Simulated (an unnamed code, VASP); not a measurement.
Two plane-wave programs on BN

The input INCAR:

```
  PREC = Accurate
  ENCUT = 520
  EDIFF = 1E-6
  ISMEAR = 0
  SIGMA = 0.05
  LREAL = False
  LASPH = True
  NELM = 100
  ALGO = Normal
  ISIF = 2
  LWAVE = False
  LCHARG = False
  NBANDS = 16
```

KPOINTS

```
Automatic mesh
0
Gamma
  12 12 4
```

Contents of POSCAR:

```
BN
1.0
    2.6471923215      0.0000000000      0.0000000000
   -1.3235961607      2.2925357991      0.0000000000
    0.0000000000      0.0000000000      6.4276476758
B N
2 2
Direct
    0.3333333333      0.6666666667      0.2500000000
    0.6666666667      0.3333333333      0.7500000000
    0.3333333333      0.6666666667      0.7500000000
    0.6666666667      0.3333333333      0.2500000000
```

Input for the unnamed code:

```yaml
crystal:
  lattice:
    - [2.6471923215, 0.0, 0.0]
    - [-1.3235961607, 2.2925357991, 0.0]
    - [0.0, 0.0, 6.4276476758]
  atoms:
    - { symbol: B, position: [0.3333333333, 0.6666666667, 0.25] }
    - { symbol: B, position: [0.6666666667, 0.3333333333, 0.75] }
    - { symbol: "N", position: [0.3333333333, 0.6666666667, 0.75] }
    - { symbol: "N", position: [0.6666666667, 0.3333333333, 0.25] }
basis:
  ecutwfc: 520.0
kpoints:
  mp_grid: { grid: [12, 12, 4] }
hamiltonian:
  xc: lda
  pseudopotentials: { kind: paw, paw: { folder: soft_1 } }
scf:
  occupations: { method: gaussian, width: 0.05 }
output:
  forces: true
  stress: true
  eigenvalues: true
  write_density: true
  write_potential: true
  elf: true
  volumetric_format: npy
```

Alike in both runs: task single point; functional LDA; k mesh 12 × 12 × 4; occupations gaussian, width 0.05 eV; no spin polarisation.

|  | VASP | unnamed code |
| --- | --- | --- |
| version | VASP 6.6.1 | unnamed code |
| potentials or method | VASP PAW LDA potentials, release 64 (B, N), cutoff 520 eV | scalar-relativistic, plane waves, PAW |
| valence electrons in the cell | 16 | 16 |

|  | VASP | unnamed code | unnamed code less VASP |
| --- | --- | --- | --- |
| gap on the k mesh at the Fermi level (eV) | 3.72 | 3.72 | +0.009 |
| least direct gap on the mesh (eV) | 3.98 | 3.99 | +0.008 |

LDA's correlation is that of Perdew and Zunger in VASP and of Perdew and Wang (1992) in the unnamed code.

Cost of the runs:

- unnamed code: 1.8 s of wall time on 1 thread of an Intel Xeon 6975P-C (Granite Rapids), started by `dft run input.yaml --threads 1 --pin off --max-ram 2048MiB --backend cpu --events-out ev --progress --plain --runs-dir out`.

Each time is that of a single run on a shared host, so it is rough. A time includes anything else that the run computed. The unnamed code was a development build. These times show the scale of the cost.
